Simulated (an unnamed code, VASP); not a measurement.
# One calculation of Cu2O, two programs

Contents of POSCAR:

```
Cu2O
1.0
    0.0000000000      2.4210058114      2.4210058114
    2.4210058114      0.0000000000      2.4210058114
    2.4210058114      2.4210058114      0.0000000000
O Cu
1 2
Direct
    0.0000000000      0.0000000000      0.0000000000
    0.2500000000      0.2500000000      0.2500000000
    0.7500000000      0.7500000000      0.7500000000
```

INCAR.step1

```
  ALGO = Normal
  EDIFF = 1E-5
  ENCUT = 660
  GGA = PE
  GGA_COMPAT = False
  ISMEAR = -1
  LASPH = True
  LCHARG = False
  LREAL = False
  LWAVE = True
  NBANDS = 21
  NELM = 120
  PREC = Accurate
  SIGMA = 0.02
```

INCAR.step2

```
  ALGO = Normal
  EDIFF = 1E-6
  ENCUT = 660
  GGA_COMPAT = False
  ISIF = 2
  ISMEAR = -1
  ISTART = 1
  LASPH = True
  LCHARG = False
  LMIXTAU = True
  LREAL = False
  LWAVE = False
  METAGGA = R2SCAN
  NBANDS = 21
  NELM = 120
  PREC = Accurate
  SIGMA = 0.02
```

The input KPOINTS:

```
k-points
0
Gamma
  8 8 8
```

Input for the unnamed code:

```yaml
crystal:
  lattice:
    - [0.0, 2.4210058114, 2.4210058114]
    - [2.4210058114, 0.0, 2.4210058114]
    - [2.4210058114, 2.4210058114, 0.0]
  atoms:
    - { symbol: O, position: [0.0, 0.0, 0.0] }
    - { symbol: Cu, position: [0.25, 0.25, 0.25] }
    - { symbol: Cu, position: [0.75, 0.75, 0.75] }
kpoints:
  mp_grid: { grid: [8, 8, 8] }
  band_path:
    path:
      - [0.0, 0.0, 0.0]
      - [0.5, 0.0, 0.5]
      - [0.625, 0.25, 0.625]
      - [0.375, 0.375, 0.75]
      - [0.5, 0.5, 0.5]
      - [0.5, 0.25, 0.75]
      - [0.0, 0.0, 0.5]
      - [0.0, 0.217122, 0.217122]
    npoints: 1
hamiltonian:
  xc: r2scan
scf:
  occupations: { method: fermi_dirac, width: 0.02 }
  n_extra_bands: 4
output:
  forces: true
  stress: true
  eigenvalues: true
```

Change from the starting cell: hydrostatic strain -4.9%.

Alike in both runs: task single point; functional r2SCAN; k mesh 8 × 8 × 8; occupations fermi-dirac, width 0.02 eV; no spin polarisation.

|  | VASP | unnamed code |
| --- | --- | --- |
| version | VASP 6.6.1 | unnamed code |
| potentials or method | VASP PAW PBE potentials, release 64 (O, Cu) | plane waves, PAW |
| plane-wave cutoff (eV) | 660 | 500 |
| valence electrons in the cell | 28 | 44 |

VASP gave:

* pressure (GPa): 30.8

Question: Which values does the unnamed code return?

Answer: Pressure (GPa): 29.8.

VASP's potentials were made for PBE, not for r2SCAN. Both programs put the cell under a high pressure, so it lies far from rest at this level. The functional is the same, so the differences come from potentials, cutoffs and numerics. VASP's potentials hold 28 valence electrons a cell and the unnamed code's 44, so a difference there can come from the potentials and not from the codes.

Time and hardware:

|  | unnamed code | VASP |
| --- | --- | --- |
| wall time | 3.5 s | not given |
| run on | 4 threads | 1 core |
| processor | not recorded | Intel Xeon Platinum 8488C (Sapphire Rapids) |
| launch command | `dft run input.yaml --threads 4 --pin off --max-ram 3686MiB --backend cpu --events-out ev --progress --plain --runs-dir out` | `mpirun -np 1 vasp_std > vasp.out` |

Each run was timed once on a host shared with other jobs, which can slow it. A time includes anything else that the run computed. The unnamed code was a development build.
